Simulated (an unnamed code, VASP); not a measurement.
BaO: VASP beside the unnamed code

Contents of INCAR:

```
  PREC = Accurate
  ENCUT = 600
  EDIFF = 1E-6
  ISMEAR = 0
  SIGMA = 0.01
  LREAL = F
  LASPH = T
  NELM = 120
  ALGO = Normal
  ISIF = 2
  LWAVE = F
  LCHARG = F
  GGA = PS
  NBANDS = 15
  GGA_COMPAT = F
```

KPOINTS

```
regular mesh
0
Gamma
  8 8 8
```

Contents of POSCAR:

```
BaO
1.0
    0.0000000000      2.7451861549      2.7314602241
    2.7451861549      0.0000000000      2.7314602241
    2.7451861549      2.7451861549      0.0000000000
Ba O
1 1
Direct
    0.0000000000      0.0000000000      0.0000000000
    0.5000000000      0.5000000000      0.5000000000
```

Input for the unnamed code:

```yaml
crystal:
  lattice:
    - [0.0, 2.74518615492, 2.73146022414]
    - [2.74518615492, 0.0, 2.73146022414]
    - [2.74518615492, 2.74518615492, 0.0]
  atoms:
    - { symbol: Ba, position: [0.0, 0.0, 0.0] }
    - { symbol: O, position: [0.5, 0.5, 0.5] }
kpoints:
  mp_grid: { grid: [8, 8, 8] }
scf:
  occupations: { method: fixed }
  convergence: { dr2_threshold: 1.0e-10 }
hamiltonian:
  xc: pbesol
  pseudopotentials: { kind: all_electron, lapw: { basis_error: 0.0005 } }
output:
  forces: true
  stress: true
  eigenstates:
    kpoints:
      - [0.0, 0.0, 0.0]
      - [0.0, -0.5, -0.5]
      - [-0.5, 0.0, -0.5]
      - [-0.5, -0.5, 0.0]
      - [-0.5, 0.0, 0.0]
      - [0.0, -0.5, 0.0]
      - [0.0, 0.0, -0.5]
      - [-0.5, -0.5, -0.5]
  eigenvalues: true
```

Change from the starting cell: z stretched by -0.5 %, x and y held.

Alike in both runs: task single point; functional PBEsol; k mesh 8 × 8 × 8; no spin polarisation.

```csv
,VASP,unnamed code
version,VASP 6.6.1,unnamed code
potentials or method,"VASP PAW PBE potentials, release 64 (Ba_sv, O), cutoff 600 eV","all-electron LAPW, scalar-relativistic"
occupations,"gaussian, width 0.01 eV",fixed
```

The unnamed code gave:

| Property | Result |
| --- | --- |
| gap on the k mesh at the Fermi level (eV) | 1.79 |
| pressure (GPa) | 0.4 |
| traceless stress, the component that is largest in VASP (GPa) | 0.30 |

Which values does VASP return?

gap on the k mesh at the Fermi level (eV): 1.72; pressure (GPa): 2.3; traceless stress, the component that is largest in VASP (GPa): 0.39.

VASP's potentials were made for PBE, not for PBEsol. The unnamed code ran all-electron here, and VASP with PAW potentials.

Neither program's run includes spin-orbit coupling.

Time and hardware:

|  | VASP | unnamed code |
| --- | --- | --- |
| wall time | not given | 14 s |
| run on | 1 core | 1 thread |
| processor | Intel Xeon 6975P-C | Arm Neoverse V2 |
| launch command | `mpirun -np 1 vasp_std > vasp.out` | `dft run input.yaml --threads 1 --pin off --max-ram 3072MiB --backend cpu --events-out ev --progress --plain --runs-dir out` |

Each run was timed once on a host shared with other jobs, which can slow it. A time includes anything else that the run computed. The unnamed code was a development build.
